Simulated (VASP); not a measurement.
# GaN (P2_1) in VASP: a series of runs, part 2 of 2

VASP 6.6.1.

### 3 Single point, r2SCAN (strain +0.0750 x Voigt [0, 0, 0, 0, 0, 1])

POSCAR reads:

```
GaN
1.0
    3.1830984331      0.1193661913      0.0000000000
   -1.4881750626      2.6969610102      0.0000000000
    0.0000000000      0.0000000000      5.1835962460
Ga N
2 2
Direct
    0.3333333333      0.6666666667      0.9991101048
    0.6666666667      0.3333333333      0.4991101048
    0.3333333333      0.6666666667      0.3758898952
    0.6666666667      0.3333333333      0.8758898952
```

INCAR.step1 reads:

```
  PREC = Accurate
  ENCUT = 520
  ISMEAR = 0
  SIGMA = 0.05
  LREAL = F
  LASPH = T
  NELM = 100
  NBANDS = 26
  GGA = PE
  ALGO = Normal
  EDIFF = 1E-4
  LWAVE = T
  LCHARG = F
```

INCAR.step2 reads:

```
  PREC = Accurate
  ENCUT = 520
  EDIFF = 1E-6
  ISMEAR = 0
  SIGMA = 0.05
  LREAL = F
  LASPH = T
  NELM = 100
  ALGO = Normal
  ISIF = 2
  LWAVE = F
  LCHARG = F
  METAGGA = R2SCAN
  LMIXTAU = T
  NBANDS = 26
  ISTART = 1
```

KPOINTS reads:

```
Automatic mesh
0
Gamma
  12 12 6
```

Potentials or basis: VASP PAW PBE potentials, release 64 (Ga_d, N).

Launch:

```sh
> cat potpaw_PBE.64/Ga_d/POTCAR potpaw_PBE.64/N/POTCAR > POTCAR
> cp INCAR.step1 INCAR
> mpirun -np 1 vasp_std > vasp.out
> cp INCAR.step2 INCAR
> mpirun -np 1 vasp_std > vasp.out
```

OUTCAR:

```text
PREC = Accurate
   ENCUT = 520
   EDIFF = 1E-6
   ISMEAR = 0
   LREAL = F
   LASPH = T
   NELM = 100
   ISIF = 2
   METAGGA = R2SCAN
   ISTART = 1

 ion  position               nearest neighbor table
   1  0.333  0.667  0.999-   4 1.89   4 1.95   3 1.95   4 2.00
   2  0.667  0.333  0.499-   3 1.89   3 1.95   4 1.95   3 2.00
   3  0.333  0.667  0.376-   2 1.89   2 1.95   1 1.95   2 2.00
   4  0.667  0.333  0.876-   1 1.89   1 1.95   2 1.95   1 2.00

  Warning from LATTYP: Monoclinic adjustment (A1->A3, A2->A1, A3->A2)!
  LATTYP: Found a simple monoclinic cell.
 ALAT       =     3.0803025351
 B/A-ratio  =     1.6828204980
 C/A-ratio  =     1.0340983480
 COS(beta)  =    -0.4499768365

  Lattice vectors:

 A1 = (  -1.4881750626,   2.6969610102,   0.0000000000)
 A2 = (   0.0000000000,   0.0000000000,   5.1835962460)
 A3 = (   3.1830984331,   0.1193661913,   0.0000000000)

Analysis of symmetry for initial positions (statically):
=====================================================================
 Subroutine PRICEL returns:
 Original cell was already a primitive cell.

 Routine SETGRP: Setting up the symmetry group for a
 simple monoclinic supercell.

 Subroutine GETGRP returns: Found  2 space group operations
 (whereof  1 operations were pure point group operations)
 out of a pool of  4 trial point group operations.

The static configuration has the point symmetry C_1 .
 The point group associated with its full space group is C_2 .

Analysis of symmetry for dynamics (positions and initial velocities):
=====================================================================
 Subroutine PRICEL returns:
 Original cell was already a primitive cell.

 Routine SETGRP: Setting up the symmetry group for a
 simple monoclinic supercell.

 Subroutine GETGRP returns: Found  2 space group operations
 (whereof  1 operations were pure point group operations)
 out of a pool of  4 trial point group operations.

[... 123 lines left out ...]
   IMIX   =      4    mixing-type and parameters
     AMIX     =   0.40;   BMIX     =  1.00
     AMIX_MAG =   1.60;   BMIX_MAG =  1.00
  volume/ion in A,a.u.               =      11.36        76.63
  Fermi-wavevector in a.u.,A,eV,Ry     =   1.515045  2.863019 31.230269  2.295360
  Thomas-Fermi vector in A             =   2.624621
   LORBIT       =      0    0 simple, 1 ext, 2 COOP (PROOUT), +10 PAW based schemes
   METAGGA = R2SCAN    functional components
   LHFCALC =     F    Hartree Fock is set to
   AEXX    =    0.0000 exact exchange contribution
   IVDW    =     0    specifies the selected vdW correction
   LEPSILON=     F    determine dielectric tensor
   LRPA    =     F    only Hartree local field effects (RPA)
 non-spin polarized calculation
 Gauss-broadening in eV      SIGMA  =   0.05
  energy-cutoff  :      520.00
  volume of cell :       45.42
 maximum number of plane-waves:      1242
   NGX = 11   NGY = 11   NGZ = 19

 number of electron      35.9999997 magnetization

 Free energy of the ion-electron system (eV)
  ---------------------------------------------------
  ext. energy  EPLUGINS =         0.00000000
  ---------------------------------------------------
  free energy    TOTEN  =       -43.69095845 eV

  energy without entropy =      -43.69095845  energy(sigma->0) =      -43.69095845

 E-fermi :   5.4743     XC(G=0): -12.6719

 val. band max:        5.2824318160   @ k =   0.0000   0.0000   0.0000
 cond. band min:       7.4131254775   @ k =   0.0000   0.0000   0.0000
 fundamental gap:      2.1306936615
 Fermi energy:         5.4743178202

 k-point     1 :       0.0000    0.0000    0.0000
  band No.  band energies     occupation
      1     -11.7211      2.00000
      2     -10.7170      2.00000
      3      -8.7362      2.00000
      4      -8.7201      2.00000
      5      -8.6942      2.00000
      6      -8.6508      2.00000
[... 685 lines left out ...]
     25      17.8398      0.00000
     26      19.5286      0.00000

 [... further k-points ...]

------------------------ aborting loop because EDIFF is reached ----------------------------------------

  FORCE on cell =-STRESS in cart. coord.  units (eV):
  Direction    XX          YY          ZZ          XY          YZ          ZX
  --------------------------------------------------------------------------------------
  -------------------------------------------------------------------------------------
  Total        0.6883007      0.6984796      0.3496060     -3.4422638      0.0000000      0.0000000
  in kB       24.2794042     24.6384585     12.3321463   -121.4238378      0.0000000      0.0000000
  external PRESSURE =      20.4166697 kB  Pullay stress =       0.0000000 kB

 VOLUME and BASIS-vectors are now :
 -----------------------------------------------------------------------------
  energy-cutoff  :      520.00
  volume of cell :       45.42
      direct lattice vectors                 reciprocal lattice vectors
     3.183098433  0.119366191  0.000000000     0.307790389  0.169837821  0.000000000
    -1.488175063  2.696961010  0.000000000    -0.013622654  0.363270771  0.000000000
     0.000000000  0.000000000  5.183596246     0.000000000  0.000000000  0.192916260

 POSITION                                       TOTAL-FORCE (eV/Angst)
 -----------------------------------------------------------------------------------
      0.06892      1.83776      5.17898        -0.644990      0.091989      0.087113
      1.62601      0.97856      2.58719         0.644990     -0.091989      0.087113
      0.06892      1.83776      1.94846        -0.755210      0.090963     -0.087113
      1.62601      0.97856      4.54026         0.755210     -0.090963     -0.087113
 -----------------------------------------------------------------------------------
    total drift:                                0.000001      0.000003      0.040278

  FREE ENERGIE OF THE ION-ELECTRON SYSTEM (eV)
  ---------------------------------------------------
  free  energy   TOTEN  =       -43.6909584473 eV

  energy  without entropy=      -43.6909584473  energy(sigma->0) =      -43.69095845
```

OSZICAR.step1:

```text
N       E                     dE             d eps       ncg     rms          rms(c)
DAV:   1     0.280856934214E+03    0.28086E+03   -0.17690E+04 16788   0.259E+03
DAV:   2     0.788490843614E+01   -0.27297E+03   -0.25729E+03 16808   0.491E+02
DAV:   3    -0.270475269592E+02   -0.34932E+02   -0.34419E+02 18236   0.143E+02
DAV:   4    -0.282165896915E+02   -0.11691E+01   -0.11642E+01 18322   0.280E+01
DAV:   5    -0.282405018226E+02   -0.23912E-01   -0.23886E-01 19126   0.385E+00    0.110E+01
DAV:   6    -0.240908140626E+02    0.41497E+01   -0.10173E+01 25446   0.496E+01    0.308E+00
DAV:   7    -0.241898262709E+02   -0.99012E-01   -0.14500E+00 16340   0.910E+00    0.272E+00
DAV:   8    -0.241839873938E+02    0.58389E-02   -0.14658E-01 25022   0.509E+00    0.760E-01
DAV:   9    -0.241702923921E+02    0.13695E-01   -0.47671E-02 25344   0.370E+00    0.331E-01
DAV:  10    -0.241708836690E+02   -0.59128E-03   -0.40321E-03 16204   0.434E-01    0.665E-02
DAV:  11    -0.241708342033E+02    0.49466E-04   -0.43991E-04 19088   0.395E-01
   1 F= -.24170834E+02 E0= -.24170834E+02  d E =-.942563E-13
```

Run time: 17 min. Hardware: 1 thread of Intel Xeon 8259CL, shared host; peak memory 0.4 GiB.

What came out:

```
Free energy            : -43.6910 eV
Pressure               : 2.0 GPa
Largest force          : 0.766 eV/Å
Band gap on the k mesh : 2.13 eV
```

Forces on the atoms (eV/Å):
```
Ga  -0.645  0.092  0.087
Ga   0.645 -0.092  0.087
N   -0.755  0.091 -0.087
N    0.755 -0.091 -0.087
```

Caveat: the cell differs from its parent crystal (strain +0.0750 x Voigt [0, 0, 0, 0, 0, 1]); the PAW data sets were made with another functional, which shifts forces and pressure a little.
